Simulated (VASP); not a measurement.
Input of a VASP 6.6.1 run:

INCAR

```
PREC = Accurate
ENCUT = 520
EDIFF = 1E-6
ISMEAR = 1
SIGMA = 0.1
LREAL = F
LASPH = T
NELM = 120
ALGO = Normal
ISIF = 2
LWAVE = F
LCHARG = F
LDIPOL = T
IDIPOL = 3
DIPOL = 0.5 0.5 0.463
GGA = CA
NBANDS = 76
GGA_COMPAT = F
NELMDL = -8
```

File KPOINTS:

```
Automatic mesh
0
Gamma
  12 12 1
```

POSCAR

```
NbMoN
1.0
    3.0799728014      0.0000000000      0.0000000000
    0.0000000000      3.0799728014      0.0000000000
    0.0000000000      0.0000000000     25.4474550257
Nb N Mo
4 4 4
Direct
    0.0000000000      0.0000000000      0.2357799628
    0.5000000000      0.5000000000      0.3230108980
    1.0000000000      1.0000000000      0.4025877685
    0.5000000000      0.5000000000      0.4978221434
    0.5000000000      0.5000000000      0.2357799628
    0.0000000000      1.0000000000      0.3158944901
    0.5000000000      0.5000000000      0.4111564419
    0.0000000000      1.0000000000      0.4884421179
    0.0000000000      0.0000000000      0.5707790604
    0.5000000000      0.5000000000      0.6299271844
    1.0000000000      0.0000000000      0.6938142733
    0.5000000000      0.5000000000      0.7480308103
```

Potentials or basis: VASP PAW LDA potentials, release 64 (Nb_sv, N, Mo_sv).

The run is started by

```console
$ cat potpaw_LDA.64/Nb_sv/POTCAR potpaw_LDA.64/N/POTCAR potpaw_LDA.64/Mo_sv/POTCAR > POTCAR
$ mpirun -np 1 vasp_std > vasp.out
```

(1) What does it give for the largest force?

(2) What does it give for the band gap on the k mesh?

Answers

(1) 1.139 eV/Å.

(2) zero (bands 64 and 65 overlap by 1.34 eV).

The LDA single point behind this (12 atoms in its input) took 25 min on one MPI rank of virtual AMD Turin. The host was shared with other jobs.
